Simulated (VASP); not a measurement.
# Si5GeC6 (C222) in VASP: notebook

Runs on Si5GeC6. Level: PBE. Tasks: single point.

Program: VASP 6.6.1. These are calculated values, not measurements. Logs are shortened: lines on timing, memory, paths and dates and some standing lists are left out, and cuts for length are marked.

## 1. The cell of the first run

It takes space group C222 (No. 21, orthorhombic). Conventional cell: a = 4.419 Å, b = 13.251 Å, c = 4.419 Å, α = 90.00°, β = 90.00°, γ = 90.00°. Within 2.5 Å of Si (site symmetry 2) lie 4 C at 1.90 to 1.91 Å. Si (site symmetry 2) has 4 C at 1.90 Å within 2.5 Å. Within 2.5 Å of Si (site symmetry 222) lie 4 C at 1.89 Å. Ge (site symmetry 222) has 4 C at 1.98 Å within 2.6 Å. C (site symmetry 1) has 3 Si at 1.89 to 1.90 Å and 1 Ge at 1.98 Å within 2.5 Å. Within 2.5 Å of C (site symmetry 2) lie 4 Si at 1.90 to 1.91 Å.

## 2. Single point, PBE

INCAR reads:

```
PREC = Accurate ; ENCUT = 600
EDIFF = 1E-6 ; ISMEAR = 0
SIGMA = 0.1 ; LREAL = False
LASPH = True ; NELM = 120
ALGO = Normal ; ISIF = 2
LWAVE = False ; LCHARG = True
GGA = PE ; LELF = True
LVHAR = True ; NBANDS = 41
GGA_COMPAT = False
```

KPOINTS reads:

```
regular mesh
0
Gamma
  4 4 4
```

POSCAR reads:

```
Si5GeC6
1.0
    2.2094905258     -6.6255750826      0.0000000000
    2.2094905258      6.6255750826      0.0000000000
    0.0000000000      0.0000000000      4.4187499535
Si Ge C
5 1 6
Direct
    0.3318416817      0.6681583183      0.0000000000
    0.6681583183      0.3318416817      0.0000000000
    0.8324322653      0.1675677347      0.5000000000
    0.0000000000      0.0000000000      0.0000000000
    0.1675677347      0.8324322653      0.5000000000
    0.5000000000      0.5000000000      0.5000000000
    0.8443616810      0.6717939835      0.7584723809
    0.0000000000      0.5000000000      0.2525238667
    0.1556383190      0.3282060165      0.7584723809
    0.3282060165      0.1556383190      0.2415276191
    0.5000000000      0.0000000000      0.7474761333
    0.6717939835      0.8443616810      0.2415276191
```

Potentials or basis: VASP PAW PBE potentials, release 64 (Si, Ge_d, C).

Started as:

```bash
> cat potpaw_PBE.64/Si/POTCAR potpaw_PBE.64/Ge_d/POTCAR potpaw_PBE.64/C/POTCAR > POTCAR
> mpirun -np 1 vasp_std > vasp.out
```

OUTCAR:

```text
PREC = Accurate
   ENCUT = 600
   EDIFF = 1E-6
   ISMEAR = 0
   LREAL = False
   LASPH = True
   NELM = 120
   ISIF = 2
   GGA = PE

 ion  position               nearest neighbor table
   1  0.332  0.668  0.000-   9 1.90  12 1.90  11 1.91   8 1.91   2 3.10   2 3.10   5 3.10   5 3.10
                             3 3.12   3 3.12   3 3.12   3 3.12   4 3.14   4 3.14
   2  0.668  0.332  0.000-   7 1.90  10 1.90   8 1.91  11 1.91   1 3.10   1 3.10   3 3.10   3 3.10
                             5 3.12   5 3.12   5 3.12   5 3.12   4 3.14   4 3.14
   3  0.832  0.168  0.500-   9 1.90  12 1.90  11 1.90   8 1.90   2 3.10   2 3.10   5 3.11   5 3.11
                             1 3.12   1 3.12   1 3.12   1 3.12   4 3.13   4 3.13
   4  0.000  0.000  0.000-   7 1.89   9 1.89  10 1.89  12 1.89   3 3.13   5 3.13   3 3.13   5 3.13
                             2 3.14   1 3.14   2 3.14   1 3.14
   5  0.168  0.832  0.500-   7 1.90  10 1.90   8 1.90  11 1.90   1 3.10   1 3.10   3 3.11   3 3.11
                             2 3.12   2 3.12   2 3.12   2 3.12   4 3.13   4 3.13
   6  0.500  0.500  0.500-   7 1.98   9 1.98  10 1.98  12 1.98
   7  0.844  0.672  0.758-   4 1.89   5 1.90   2 1.90   6 1.98
   8  0.000  0.500  0.253-   3 1.90   5 1.90   1 1.91   2 1.91
   9  0.156  0.328  0.758-   4 1.89   3 1.90   1 1.90   6 1.98
  10  0.328  0.156  0.242-   4 1.89   5 1.90   2 1.90   6 1.98
  11  0.500  0.000  0.747-   3 1.90   5 1.90   1 1.91   2 1.91
  12  0.672  0.844  0.242-   4 1.89   3 1.90   1 1.90   6 1.98

  LATTYP: Found a base centered orthorhombic cell.
 ALAT       =     4.4189810516
 B/A-ratio  =     2.9986890667
 C/A-ratio  =     0.9999477033

  Lattice vectors:

 A1 = (   2.2094905258,  -6.6255750826,   0.0000000000)
 A2 = (   2.2094905258,   6.6255750826,   0.0000000000)
 A3 = (   0.0000000000,   0.0000000000,   4.4187499535)

Analysis of symmetry for initial positions (statically):
=====================================================================
 Subroutine PRICEL returns:
 Original cell was already a primitive cell.

 Routine SETGRP: Setting up the symmetry group for a
 base centered orthorhombic supercell.

 Subroutine GETGRP returns: Found  4 space group operations
 (whereof  4 operations were pure point group operations)
 out of a pool of  8 trial point group operations.

The static configuration has the point symmetry D_2 .

Analysis of symmetry for dynamics (positions and initial velocities):
=====================================================================
 Subroutine PRICEL returns:
 Original cell was already a primitive cell.

 Routine SETGRP: Setting up the symmetry group for a
 base centered orthorhombic supercell.

 Subroutine GETGRP returns: Found  4 space group operations
 (whereof  4 operations were pure point group operations)
 out of a pool of  8 trial point group operations.

The dynamic configuration has the point symmetry D_2 .

 Subroutine INISYM returns: Found  4 space group operations
 (whereof  4 operations are pure point group operations),
 and found     1 'primitive' translations

----------------------------------------------------------------------------------------

                                     Primitive cell

  volume of cell :     129.3734

  direct lattice vectors                    reciprocal lattice vectors
     2.209490526 -6.625575083  0.000000000     0.226296512 -0.075465147  0.000000000
     2.209490526  6.625575083  0.000000000     0.226296512  0.075465147  0.000000000
     0.000000000  0.000000000  4.418749953     0.000000000  0.000000000  0.226308348

  length of vectors
     6.984274734  6.984274734  4.418749953     0.238547899  0.238547899  0.226308348

  position of ions in fractional coordinates (direct lattice)
     0.331841682  0.668158318  0.000000000
     0.668158318  0.331841682  0.000000000
     0.832432265  0.167567735  0.500000000
     0.000000000  0.000000000  0.000000000
     0.167567735  0.832432265  0.500000000
     0.500000000  0.500000000  0.500000000
     0.844361681  0.671793984  0.758472381
     0.000000000  0.500000000  0.252523867
     0.155638319  0.328206016  0.758472381
     0.328206016  0.155638319  0.241527619
     0.500000000  0.000000000  0.747476133
     0.671793984  0.844361681  0.241527619

  ion indices of the primitive-cell ions
   primitive index   ion index
                 1           1
                 2           2
                 3           3
                 4           4
                 5           5
                 6           6
                 7           7
                 8           8
                 9           9
                10          10
                11          11
                12          12

----------------------------------------------------------------------------------------

 KPOINTS: regular mesh

Automatic generation of k-mesh.
 Grid dimensions read from file:
 generate k-points for:    4    4    4

 Generating k-lattice:

  Cartesian coordinates                     Fractional coordinates (reciprocal lattice)
     0.056574128 -0.018866287  0.000000000     0.250000000  0.000000000  0.000000000
     0.056574128  0.018866287  0.000000000     0.000000000  0.250000000  0.000000000
     0.000000000  0.000000000  0.056577087     0.000000000  0.000000000  0.250000000

  Length of vectors
     0.059636975  0.059636975  0.056577087

  Shift w.r.t. Gamma in fractional coordinates (k-lattice)
     0.000000000  0.000000000  0.000000000

 Subroutine IBZKPT returns following result:
 ===========================================

 Found     21 irreducible k-points:

 Following reciprocal coordinates:
            Coordinates               Weight
  0.000000  0.000000  0.000000      1.000000
  0.250000 -0.000000  0.000000      4.000000
  0.500000 -0.000000  0.000000      2.000000
  0.250000  0.250000  0.000000      2.000000
  0.500000  0.250000  0.000000      4.000000
 -0.250000  0.250000  0.000000      2.000000
[... 13 lines left out ...]
 -0.250000  0.250000  0.500000      2.000000
  0.500000  0.500000  0.500000      1.000000
   k-points           NKPTS =     21   k-points in BZ     NKDIM =     21   number of bands    NBANDS=     41
   number of dos      NEDOS =    301   number of ions     NIONS =     12
   total plane-waves  NPLWV = 112896
   dimension x,y,z NGX =    56 NGY =   56 NGZ =   36
   dimension x,y,z NGXF=   112 NGYF=  112 NGZF=   72
   ions per type =               5   1   6
   NGX,Y,Z   is equivalent  to a cutoff of  13.33, 13.33, 13.54 a.u.
   NGXF,Y,Z  is equivalent  to a cutoff of  26.66, 26.66, 27.09 a.u.
 SYSTEM =  unknown system
   PREC   = accura    normal or accurate (medium, high low for compatibility)
   ISTART =      0    job   : 0-new  1-cont  2-samecut
   ICHARG =      2    charge: 1-file 2-atom 10-const
   ISPIN  =      1    spin polarized calculation?
   LNONCOLLINEAR =      F non collinear calculations
   LSORBIT =      F    spin-orbit coupling
   LASPH  =      T    aspherical Exc in radial PAW
   ENCUT  =  600.0 eV  44.10 Ry    6.64 a.u.  13.95 13.95  8.83*2*pi/ulx,y,z
   NELM   =    120;   NELMIN=  2; NELMDL= -5     # of ELM steps
   EDIFF  = 0.1E-05   stopping-criterion for ELM
   LREAL  =      F    real-space projection
   EDIFFG = 0.1E-04   stopping-criterion for IOM
   NSW    =      0    number of steps for IOM
   IBRION =     -1    ionic relax: 0-MD 1-quasi-New 2-CG
   NFREE  =      0    steps in history (QN), initial steepest desc. (CG)
   ISIF   =      2    stress and relaxation
   ISYM   =      2    0-nonsym 1-usesym 2-fastsym
   POTIM  = 0.5000    time-step for ionic-motion
   TEBEG  =    0.0;   TEEND  =   0.0 temperature during run
   PSTRESS=    0.0 pullay stress
   NELECT =      58.0000    total number of electrons
   NUPDOWN=      -1.0000    fix difference up-down
   EMIN   =  10.00;   EMAX   =-10.00  energy-range for DOS
   EFERMI =   0.00;   METHOD = LEGACY
   ISMEAR =     0;   SIGMA  =   0.10  broadening in eV -4-tet -1-fermi 0-gaus
   EFERMI_NEDOS =   21; number of points for ismear=-14 and -15
   IALGO  =     38    algorithm
   IMIX   =      4    mixing-type and parameters
     AMIX     =   0.40;   BMIX     =  1.00
     AMIX_MAG =   1.60;   BMIX_MAG =  1.00
  volume/ion in A,a.u.               =      10.78        72.75
  Fermi-wavevector in a.u.,A,eV,Ry     =   1.252956  2.367743 21.359765  1.569898
  Thomas-Fermi vector in A             =   2.386832
   LORBIT       =      0    0 simple, 1 ext, 2 COOP (PROOUT), +10 PAW based schemes
   GGA     = PE    functional components
   LHFCALC =     F    Hartree Fock is set to
   AEXX    =    0.0000 exact exchange contribution
   IVDW    =     0    specifies the selected vdW correction
   LEPSILON=     F    determine dielectric tensor
   LRPA    =     F    only Hartree local field effects (RPA)
 non-spin polarized calculation
 Gauss-broadening in eV      SIGMA  =   0.10
  energy-cutoff  :      600.00
  volume of cell :      129.37
 maximum number of plane-waves:      4342
   NGX = 27   NGY = 27   NGZ = 17

 number of electron      58.0000002 magnetization

 Free energy of the ion-electron system (eV)
  ---------------------------------------------------
  ext. energy  EPLUGINS =         0.00000000
  ---------------------------------------------------
  free energy    TOTEN  =       -88.12836439 eV

  energy without entropy =      -88.12836439  energy(sigma->0) =      -88.12836439

 E-fermi :   8.2162     XC(G=0): -11.3498

 val. band max:        7.7139232861   @ k =   0.0000   0.0000   0.0000
 cond. band min:       9.1811375949   @ k =   0.5000   0.5000   0.0000
 fundamental gap:      1.4672143088
 Fermi energy:         8.2161783878

 k-point     1 :       0.0000    0.0000    0.0000
  band No.  band energies     occupation
      1     -16.0712      2.00000
      2     -16.0691      2.00000
      3     -16.0680      2.00000
      4     -16.0133      2.00000
      5     -16.0078      2.00000
      6      -7.5896      2.00000
[... 913 lines left out ...]
     40      15.6530      0.00000
     41      15.7921      0.00000

------------------------ aborting loop because EDIFF is reached ----------------------------------------

  FORCE on cell =-STRESS in cart. coord.  units (eV):
  Direction    XX          YY          ZZ          XY          YZ          ZX
  --------------------------------------------------------------------------------------
  -------------------------------------------------------------------------------------
  Total       -0.3386534     -0.3353432     -0.3417177      0.0000000      0.0000000      0.0000000
  in kB       -4.1939274     -4.1529330     -4.2318754      0.0000000      0.0000000      0.0000000
  external PRESSURE =      -4.1929119 kB  Pullay stress =       0.0000000 kB

 VOLUME and BASIS-vectors are now :
 -----------------------------------------------------------------------------
  energy-cutoff  :      600.00
  volume of cell :      129.37
      direct lattice vectors                 reciprocal lattice vectors
     2.209490526 -6.625575083  0.000000000     0.226296512 -0.075465147  0.000000000
     2.209490526  6.625575083  0.000000000     0.226296512  0.075465147  0.000000000
     0.000000000  0.000000000  4.418749953     0.000000000  0.000000000  0.226308348

 POSITION                                       TOTAL-FORCE (eV/Angst)
 -----------------------------------------------------------------------------------
      2.20949      2.22829      0.00000        -0.000000     -0.002374      0.000000
      2.20949     -2.22829      0.00000        -0.000000      0.002374      0.000000
      2.20949     -4.40511      2.20937        -0.000000     -0.000191      0.000000
      0.00000      0.00000      0.00000        -0.000000     -0.000000      0.000000
      2.20949      4.40511      2.20937        -0.000000      0.000191      0.000000
      2.20949      0.00000      2.20937        -0.000000     -0.000000      0.000000
      3.34993     -1.14336      3.35150        -0.005592      0.003546     -0.006149
      1.10475      3.31279      1.11584        -0.000000     -0.000000      0.000571
      1.06905      1.14336      3.35150         0.005592     -0.003546     -0.006149
      1.06905     -1.14336      1.06725         0.005592      0.003546      0.006149
      1.10475     -3.31279      3.30291        -0.000000     -0.000000     -0.000571
      3.34993      1.14336      1.06725        -0.005592     -0.003546      0.006149
 -----------------------------------------------------------------------------------
    total drift:                                0.000000      0.000000      0.000000

  FREE ENERGIE OF THE ION-ELECTRON SYSTEM (eV)
  ---------------------------------------------------
  free  energy   TOTEN  =       -88.1283643863 eV

  energy  without entropy=      -88.1283643863  energy(sigma->0) =      -88.12836439
```

It took 3.6 min on 1 thread of Oxide Virtual Turin-like, shared host; peak memory 0.35 GiB.

What came out:

```yaml
Free_energy: -88.1284 eV
Pressure: -0.4 GPa
Largest_force: 0.009 eV/Å
Band_gap_on_the_k_mesh: 1.47 eV (least direct gap 1.50 eV)
```

Forces on the atoms (eV/Å):
```
Si   0.000 -0.002  0.000
Si   0.000  0.002  0.000
Si   0.000  0.000  0.000
Si   0.000  0.000  0.000
Si   0.000  0.000  0.000
Ge   0.000  0.000  0.000
C   -0.006  0.004 -0.006
C    0.000  0.000  0.001
C    0.006 -0.004 -0.006
C    0.006  0.004  0.006
C    0.000  0.000 -0.001
C   -0.006 -0.004  0.006
```

Levels at points of the mesh, in eV from the valence-band top:
```csv
k point,band 27,band 28,band 29,band 30,band 31,band 32
"(0.00, 0.00, 0.00)",-0.03,-0.03,0.00,1.50,2.44,2.82
"(0.50, 0.00, 0.00)",-1.52,-1.28,-1.11,4.49,4.58,5.06
"(0.50, 0.50, 0.00)",-1.21,-1.02,-1.01,1.47,1.48,3.69
"(0.00, 0.00, 0.50)",-1.98,-1.83,-1.79,3.77,4.01,4.78
"(0.50, 0.00, 0.50)",-1.08,-0.90,-0.87,4.62,5.04,5.34
"(0.50, 0.50, 0.50)",-1.10,-1.07,-1.06,5.16,5.21,5.67
```

[end of part 1 of 3]
